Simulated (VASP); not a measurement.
# H12CO5 in VASP: notebook, part 2 of 2

VASP 6.6.1. Earlier steps stand in the parts before.

## Step 4: Single point, PBE+D3(BJ)

Contents of INCAR:

```
SYSTEM = H12CO5
PREC = Accurate ; ENCUT = 520
EDIFF = 1E-6 ; ISMEAR = -1
SIGMA = 0.05 ; LREAL = .False.
LASPH = .True. ; NELM = 120
ALGO = Normal ; ISIF = 2
LWAVE = .False. ; LCHARG = .False.
GGA = PE ; IVDW = 12
NBANDS = 38 ; GGA_COMPAT = .False.
```

Contents of KPOINTS:

```
regular mesh
0
Gamma
  1 1 1
  0 0 0
```

Contents of POSCAR:

```
H12CO5
1.0
    6.2411070000      0.0000000000      0.0000000000
    0.0000000000      6.2411070000      0.0000000000
    0.0000000000      0.0000000000      6.2411070000
O H C
5 12 1
Direct
    0.4125710391      0.8074048402      0.4287861112
    0.7791085780      0.6665163728      0.1872103779
    0.2188554050      0.3632208196      0.6565181465
    0.6236714096      0.7252399294      0.7844281471
   -0.0677604149      1.0317881107      0.9254608197
    0.5336232819      0.7514372050      0.3242854192
    0.3624837709      0.9504243398      0.3826724970
    0.8267764036      0.8135255492      0.1567670607
    0.7167638690      0.6175827461      0.0527630755
    0.1716682633      0.4465553947      0.5330464611
    0.3127810499      0.4472924435      0.7435700109
    0.5441342377      0.7610989525      0.6569347393
    0.6895411343      0.8593347302      0.8322562007
    0.1536426150      0.7708888824      0.8693169337
   -0.0849048094      1.1781723979      0.8618022412
    0.1046128515      0.9361480263      0.6540987040
    0.2742942879      1.0390143928      0.8578926783
    0.1273652254      0.9445439727      0.8278499311
```

Potentials or basis: VASP PAW PBE potentials, release 64 (O, H, C).

Started as:

```sh
$ cat potpaw_PBE.64/O/POTCAR potpaw_PBE.64/H/POTCAR potpaw_PBE.64/C/POTCAR > POTCAR
$ mpirun -np 1 vasp_gam > vasp.out
```

OUTCAR:

```text
SYSTEM = H12CO5
   PREC = Accurate
   ENCUT = 520
   EDIFF = 1E-6
   ISMEAR = -1
   LREAL = .False.
   LASPH = .True.
   NELM = 120
   ISIF = 2
   GGA = PE
   IVDW = 12
 IVDW          = 12

 ion  position               nearest neighbor table
   1  0.413  0.807  0.429-   7 0.99   6 1.06
   2  0.779  0.667  0.187-   9 0.97   8 0.98
   3  0.219  0.363  0.657-  11 0.96  10 0.98
   4  0.624  0.725  0.784-  12 0.96  13 0.98
   5  0.932  0.032  0.925-  15 1.00  18 1.47
   6  0.534  0.751  0.324-   1 1.06
   7  0.362  0.950  0.383-   1 0.99
   8  0.827  0.814  0.157-   2 0.98
   9  0.717  0.618  0.053-   2 0.97
  10  0.172  0.447  0.533-   3 0.98
  11  0.313  0.447  0.744-   3 0.96
  12  0.544  0.761  0.657-   4 0.96
  13  0.690  0.859  0.832-   4 0.98
  14  0.154  0.771  0.869-  18 1.13
  15  0.915  0.178  0.862-   5 1.00
  16  0.105  0.936  0.654-  18 1.09
  17  0.274  0.039  0.858-  18 1.11
  18  0.127  0.945  0.828-  16 1.09  17 1.11  14 1.13   5 1.47

  LATTYP: Found a simple cubic cell.
 ALAT       =     6.2411070000

  Lattice vectors:
[... 191 lines left out ...]
 fundamental gap:      4.5160501153
 Fermi energy:        -3.1099484513

 k-point     1 :       0.0000    0.0000    0.0000
  band No.  band energies     occupation
      1     -23.3079      2.00000
      2     -22.9378      2.00000
      3     -22.8681      2.00000
      4     -22.4927      2.00000
      5     -22.0933      2.00000
      6     -14.4249      2.00000
[... 27 lines left out ...]
     34       5.8598      0.00000
     35       6.3714      0.00000
 [bands above 35 left out]

------------------------ aborting loop because EDIFF is reached ----------------------------------------

 Edisp (eV)   -0.48083

 E8    (eV) :    -0.1020

  FORCE on cell =-STRESS in cart. coord.  units (eV):
  Direction    XX          YY          ZZ          XY          YZ          ZX
  --------------------------------------------------------------------------------------
  -------------------------------------------------------------------------------------
  Total      -3.53999    -3.00860     1.26191     1.85069    -0.44116     2.06367
  in kB     -23.33067   -19.82851     8.31678    12.19715    -2.90753    13.60085
  external pressure =      -11.61 kB  Pullay stress =        0.00 kB

 VOLUME and BASIS-vectors are now :
 -----------------------------------------------------------------------------
  energy-cutoff  :      520.00
  volume of cell :      243.10
      direct lattice vectors                 reciprocal lattice vectors
     6.241107000  0.000000000  0.000000000     0.160227985  0.000000000  0.000000000
     0.000000000  6.241107000  0.000000000     0.000000000  0.160227985  0.000000000
     0.000000000  0.000000000  6.241107000     0.000000000  0.000000000  0.160227985

 POSITION                                       TOTAL-FORCE (eV/Angst)
 -----------------------------------------------------------------------------------
      2.57490      5.03910      2.67610         0.946878     -0.289485     -1.474820
      4.86250      4.15980      1.16840        -0.174435      0.287112      0.794580
      1.36590      2.26690      4.09740        -0.800181     -0.790711     -0.636508
      3.89240      4.52630      4.89570         0.514753     -0.458965      1.259978
      5.81821      0.19839      5.77590         0.648006      0.683909     -0.410762
      3.33040      4.68980      2.02390        -1.245010      0.882977      1.014832
[... 10 lines left out ...]
      1.71190      0.24349      5.35420        -0.483256     -0.105190      0.304131
      0.79490      5.89500      5.16670        -0.108969     -1.008601     -0.439536
 -----------------------------------------------------------------------------------
    total drift:                                0.000612     -0.000375      0.000174

  FREE ENERGIE OF THE ION-ELECTRON SYSTEM (eV)
  ---------------------------------------------------
  free  energy   TOTEN  =       -88.6691540124 eV

  energy  without entropy=      -88.6691540123  energy(sigma->0) =      -88.66915401
```

It took 22 s on 1 thread of Intel Xeon 8481C, shared host; peak memory 0.33 GiB.

What came out:

```yaml
Free_energy: -88.6692 eV
Pressure: -1.2 GPa
Largest_force: 1.833 eV/Å
Dispersion_energy_per_atom: -0.027 eV
```

Forces in eV/Å, atoms in the order of the input:
```
O    0.947 -0.289 -1.475
O   -0.174  0.287  0.795
O   -0.800 -0.791 -0.637
O    0.515 -0.459  1.260
O    0.648  0.684 -0.411
H   -1.245  0.883  1.015
H    0.502 -0.756  0.065
H    0.096 -0.292 -0.154
H   -0.073  0.105 -0.475
H    0.315  0.313  0.369
H    0.503  0.779  0.071
H   -0.627  0.314 -1.027
H    0.185 -0.036 -0.154
H   -0.474  1.025  0.552
H    0.300 -0.932  0.516
H   -0.024  0.278 -0.176
H   -0.483 -0.105  0.304
C   -0.109 -1.009 -0.440
```

Caveat: the k points lie up to 1.01 Å⁻¹ apart, too coarse for converged energies, forces and pressures.

## Step 5: The runs side by side

```tsv
cell	pressure (GPa)	largest force (eV/Å)
as given, atomic positions A	0.0	1.75
as given, atomic positions B	0.8	2.47
as given, atomic positions C	-1.2	1.83
```

Alike in all rows: task single point; level PBE+D3(BJ); potentials or basis VASP PAW PBE potentials, release 64 (O, H, C); no spin polarisation; k mesh 1 × 1 × 1; cutoff (eV) 520; smearing fermi-dirac 0.05 eV.

Caveats: all runs use coarse meshes; the atoms stand as in a frame of molecular dynamics (at least some runs).

Total energies depend on the potentials used, so only differences within one code and one set of settings carry meaning.
